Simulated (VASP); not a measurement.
# Ga2As5 (R-3m) in VASP: a series of runs, part 2 of 2

VASP 6.6.1. The steps go on from the part before.

### 4 Single point, PBE

This run uses another cell than the first one, of 25.98 Å³/atom.

Contents of INCAR:

```
SYSTEM = Ga2As5
PREC = Accurate
ENCUT = 500
EDIFF = 1E-6
ISMEAR = 0
SIGMA = 0.2
LREAL = .False.
LASPH = .True.
NELM = 120
ALGO = Normal
ISIF = 2
LWAVE = .False.
LCHARG = .False.
GGA = PE
NBANDS = 34
GGA_COMPAT = .False.
```

Contents of KPOINTS:

```
Automatic mesh
0
Gamma
  3 3 3
  0 0 0
```

Contents of POSCAR:

```
Ga2As5
1.0
    2.9205229691      1.6861647204      6.1552846114
   -2.9205229691      1.6861647204      6.1552846114
    0.0000000000     -3.3723294468      6.1552846097
Ga As
2 5
Direct
    0.7184410020      0.7184410020      0.7184410020
    0.2815589980      0.2815589980      0.2815589980
    0.5650916157      0.5650916157      0.5650916157
    0.4349083843      0.4349083843      0.4349083843
    0.0000000000      0.0000000000      0.5000000000
    0.5000000000      0.0000000000      0.0000000000
    0.0000000000      0.5000000000      0.0000000000
```

Potentials or basis: VASP PAW PBE potentials, release 64 (Ga_d, As).

On the command line:

```console
$ cat potpaw_PBE.64/Ga_d/POTCAR potpaw_PBE.64/As/POTCAR > POTCAR
$ mpirun -np 1 vasp_std > vasp.out
```

OUTCAR:

```text
SYSTEM = Ga2As5
   PREC = Accurate
   ENCUT = 500
   EDIFF = 1E-6
   ISMEAR = 0
   LREAL = .False.
   LASPH = .True.
   NELM = 120
   ISIF = 2
   GGA = PE

 ion  position               nearest neighbor table
   1  0.718  0.718  0.718-   6 2.71   7 2.71   5 2.71   3 2.83
   2  0.282  0.282  0.282-   6 2.71   7 2.71   5 2.71   4 2.83
   3  0.565  0.565  0.565-   4 2.40   1 2.83
   4  0.435  0.435  0.435-   3 2.40   2 2.83
   5  0.000  0.000  0.500-   1 2.71   2 2.71   6 2.92   7 2.92   7 2.92   6 2.92
   6  0.500  0.000  0.000-   1 2.71   2 2.71   7 2.92   7 2.92   5 2.92   5 2.92
   7  0.000  0.500  0.000-   1 2.71   2 2.71   6 2.92   6 2.92   5 2.92   5 2.92

  LATTYP: Found a trigonal (rhomboedric) cell.
 ALAT       =     7.0185564417
 COS(alpha) =     0.6536974779

  Lattice vectors:

 A1 = (   2.9205229691,   1.6861647204,   6.1552846114)
 A2 = (  -2.9205229691,   1.6861647204,   6.1552846114)
 A3 = (   0.0000000000,  -3.3723294468,   6.1552846097)

Analysis of symmetry for initial positions (statically):
=====================================================================
 Subroutine PRICEL returns:
 Original cell was already a primitive cell.

 Routine SETGRP: Setting up the symmetry group for a
 trigonal (rhombohedral) supercell.

 Subroutine GETGRP returns: Found 12 space group operations
 (whereof 12 operations were pure point group operations)
 out of a pool of 12 trial point group operations.

The static configuration has the point symmetry D_3d.

Analysis of symmetry for dynamics (positions and initial velocities):
=====================================================================
 Subroutine PRICEL returns:
 Original cell was already a primitive cell.

 Routine SETGRP: Setting up the symmetry group for a
 trigonal (rhombohedral) supercell.

 Subroutine GETGRP returns: Found 12 space group operations
 (whereof 12 operations were pure point group operations)
 out of a pool of 12 trial point group operations.

The dynamic configuration has the point symmetry D_3d.

 Subroutine INISYM returns: Found 12 space group operations
 (whereof 12 operations are pure point group operations),
 and found     1 'primitive' translations

----------------------------------------------------------------------------------------

                                     Primitive cell

  volume of cell :     181.8696

  direct lattice vectors                    reciprocal lattice vectors
     2.920522969  1.686164720  6.155284611     0.171202215  0.098843645  0.054154008
    -2.920522969  1.686164720  6.155284611    -0.171202215  0.098843645  0.054154008
     0.000000000 -3.372329447  6.155284610     0.000000000 -0.197687289  0.054154008

  length of vectors
     7.018556442  7.018556442  7.018556442     0.204970537  0.204970537  0.204970537

  position of ions in fractional coordinates (direct lattice)
     0.718441002  0.718441002  0.718441002
     0.281558998  0.281558998  0.281558998
     0.565091616  0.565091616  0.565091616
     0.434908384  0.434908384  0.434908384
     0.000000000  0.000000000  0.500000000
     0.500000000  0.000000000  0.000000000
     0.000000000  0.500000000  0.000000000

  ion indices of the primitive-cell ions
   primitive index   ion index
                 1           1
                 2           2
[... 35 lines left out ...]
  0.333333 -0.000000  0.000000      6.000000
  0.333333  0.333333  0.000000      6.000000
 -0.333333  0.333333  0.000000      6.000000
  0.333333  0.333333  0.333333      2.000000
 -0.333333  0.333333  0.333333      6.000000
   k-points           NKPTS =      6   k-points in BZ     NKDIM =      6   number of bands    NBANDS=     34
   number of dos      NEDOS =    301   number of ions     NIONS =      7
   total plane-waves  NPLWV = 157464
   dimension x,y,z NGX =    54 NGY =   54 NGZ =   54
   dimension x,y,z NGXF=   108 NGYF=  108 NGZF=  108
   ions per type =               2   5
   NGX,Y,Z   is equivalent  to a cutoff of  12.79, 12.79, 12.79 a.u.
   NGXF,Y,Z  is equivalent  to a cutoff of  25.58, 25.58, 25.58 a.u.
 SYSTEM =  Ga2As5
   PREC   = accura    normal or accurate (medium, high low for compatibility)
   ISTART =      0    job   : 0-new  1-cont  2-samecut
   ICHARG =      2    charge: 1-file 2-atom 10-const
   ISPIN  =      1    spin polarized calculation?
   LNONCOLLINEAR =      F non collinear calculations
   LSORBIT =      F    spin-orbit coupling
   LASPH  =      T    aspherical Exc in radial PAW
   ENCUT  =  500.0 eV  36.75 Ry    6.06 a.u.  12.80 12.80 12.80*2*pi/ulx,y,z
   NELM   =    120;   NELMIN=  2; NELMDL= -5     # of ELM steps
   EDIFF  = 0.1E-05   stopping-criterion for ELM
   LREAL  =      F    real-space projection
   EDIFFG = 0.1E-04   stopping-criterion for IOM
   NSW    =      0    number of steps for IOM
   IBRION =     -1    ionic relax: 0-MD 1-quasi-New 2-CG
   NFREE  =      0    steps in history (QN), initial steepest desc. (CG)
   ISIF   =      2    stress and relaxation
   ISYM   =      2    0-nonsym 1-usesym 2-fastsym
   POTIM  = 0.5000    time-step for ionic-motion
   TEBEG  =    0.0;   TEEND  =   0.0 temperature during run
   PSTRESS=    0.0 pullay stress
   NELECT =      51.0000    total number of electrons
   NUPDOWN=      -1.0000    fix difference up-down
   EMIN   =  10.00;   EMAX   =-10.00  energy-range for DOS
   EFERMI =   0.00;   METHOD = LEGACY
   ISMEAR =     0;   SIGMA  =   0.20  broadening in eV -4-tet -1-fermi 0-gaus
   EFERMI_NEDOS =   21; number of points for ismear=-14 and -15
   IALGO  =     38    algorithm
   IMIX   =      4    mixing-type and parameters
     AMIX     =   0.40;   BMIX     =  1.00
     AMIX_MAG =   1.60;   BMIX_MAG =  1.00
  volume/ion in A,a.u.               =      25.98       175.33
  Fermi-wavevector in a.u.,A,eV,Ry     =   1.071548  2.024932 15.622409  1.148215
  Thomas-Fermi vector in A             =   2.207291
   LORBIT       =      0    0 simple, 1 ext, 2 COOP (PROOUT), +10 PAW based schemes
   GGA     = PE    functional components
   LHFCALC =     F    Hartree Fock is set to
   AEXX    =    0.0000 exact exchange contribution
   IVDW    =     0    specifies the selected vdW correction
   LEPSILON=     F    determine dielectric tensor
   LRPA    =     F    only Hartree local field effects (RPA)
 non-spin polarized calculation
 Gauss-broadening in eV      SIGMA  =   0.20
  energy-cutoff  :      500.00
  volume of cell :      181.87
 maximum number of plane-waves:      4624
 NGX is ok and might be reduce to    54

 number of electron      51.0000010 magnetization

 Free energy of the ion-electron system (eV)
  ---------------------------------------------------
  ext. energy  EPLUGINS =         0.00000000
  ---------------------------------------------------
  free energy    TOTEN  =       -25.77799043 eV

  energy without entropy =      -25.67394827  energy(sigma->0) =      -25.72596935

 E-fermi :   3.3002     XC(G=0):  -8.9873

 val. band max:        3.2655560047   @ k =   0.3333  -0.0000   0.0000
 cond. band min:       3.3641810062   @ k =   0.0000   0.0000   0.0000
 fundamental gap:      0.0986250015
 Fermi energy:         3.3002220623

 k-point     1 :       0.0000    0.0000    0.0000
  band No.  band energies     occupation
      1     -11.5689      2.00000
      2     -11.5587      2.00000
      3     -11.5587      2.00000
      4     -11.5463      2.00000
      5     -11.5310      2.00000
      6     -11.5310      2.00000
[... 211 lines left out ...]
     33       6.9214      0.00000
     34       7.4339      0.00000

------------------------ aborting loop because EDIFF is reached ----------------------------------------

  FORCE on cell =-STRESS in cart. coord.  units (eV):
  Direction    XX          YY          ZZ          XY          YZ          ZX
  --------------------------------------------------------------------------------------
  -------------------------------------------------------------------------------------
  Total       -0.1064301     -0.1064301      0.9439579      0.0000000     -0.0000000      0.0000000
  in kB       -0.9375947     -0.9375947      8.3157835      0.0000000     -0.0000000      0.0000000
  external PRESSURE =       2.1468647 kB  Pullay stress =       0.0000000 kB

 VOLUME and BASIS-vectors are now :
 -----------------------------------------------------------------------------
  energy-cutoff  :      500.00
  volume of cell :      181.87
      direct lattice vectors                 reciprocal lattice vectors
     2.920522969  1.686164720  6.155284611     0.171202215  0.098843645  0.054154008
    -2.920522969  1.686164720  6.155284611    -0.171202215  0.098843645  0.054154008
     0.000000000 -3.372329447  6.155284610     0.000000000 -0.197687289  0.054154008

 POSITION                                       TOTAL-FORCE (eV/Angst)
 -----------------------------------------------------------------------------------
      0.00000     -0.00000     13.26663         0.000000      0.000000     -0.068120
      0.00000     -0.00000      5.19923         0.000000     -0.000000      0.068120
      0.00000     -0.00000     10.43490         0.000000      0.000000     -0.040452
      0.00000     -0.00000      8.03095         0.000000     -0.000000      0.040452
      0.00000     -1.68616      3.07764         0.000000     -0.000000     -0.000000
      1.46026      0.84308      3.07764        -0.000000     -0.000000     -0.000000
     -1.46026      0.84308      3.07764         0.000000     -0.000000     -0.000000
 -----------------------------------------------------------------------------------
    total drift:                                0.000000     -0.000000      0.000000

  FREE ENERGIE OF THE ION-ELECTRON SYSTEM (eV)
  ---------------------------------------------------
  free  energy   TOTEN  =       -25.7779904311 eV

  energy  without entropy=      -25.6739482747  energy(sigma->0) =      -25.72596935
```

Wall time 98 s (1 thread of Intel Xeon 8481C, shared host); peak memory 0.38 GiB.

What came out:

```yaml
Free_energy: -25.7780 eV
Pressure: 0.2 GPa
Largest_force: 0.068 eV/Å
Band_gap_on_the_k_mesh: zero (an odd number of electrons rules out a gap without spin polarisation)
```

Forces in eV/Å, atoms in the order of the input:
```
Ga   0.000  0.000 -0.068
Ga   0.000  0.000  0.068
As   0.000  0.000 -0.040
As   0.000  0.000  0.040
As   0.000  0.000  0.000
As   0.000  0.000  0.000
As   0.000  0.000  0.000
```

Caveat: the k points lie up to 0.43 Å⁻¹ apart, too coarse for converged energies and pressures of a metal; an odd number of electrons without spin polarisation forces a metal; a magnetic or distorted state may lie lower.

### 5 The runs side by side

| task | potentials or basis | cell | k mesh | cutoff (eV) | smearing | gap on the mesh (eV) | pressure (GPa) | largest force (eV/Å) |
| --- | --- | --- | --- | --- | --- | --- | --- | --- |
| single point | VASP PAW PBE potentials, release 64 (Ga_d, As) | a = 11.863 Å, angles 18.7°, 7 atoms, atomic positions A | 12 × 12 × 12 | 520 | gaussian 0.1 eV | none | 0.2 | 0.04 |
| relaxation of cell and atoms | VASP PAW PBE potentials, release 64 (Ga_d, As_d) | relaxed from a = 6.187 Å, angles 59.9°, 7 atoms, atomic positions B | 3 × 3 × 3 | 510 | gaussian 0.2 eV | none | 0.3 | 0.04 |
| single point | VASP PAW PBE potentials, release 64 (Ga_d, As) | a = 7.019 Å, angles 49.2°, 7 atoms, atomic positions C | 3 × 3 × 3 | 500 | gaussian 0.2 eV | none | 0.2 | 0.07 |

Alike in all rows: level PBE; no spin polarisation.

Caveats: some runs use coarse meshes; an odd number of electrons without spin polarisation forces a metal; a magnetic or distorted state may lie lower; the relaxation stopped at a loose force limit of 0.08 eV/Å, so its end isn't a converged minimum (at least some runs).

Absolute energies hang on the potentials; compare differences alone.

The gap in the log of VASP goes by the Fermi energy; the results here count the filled bands.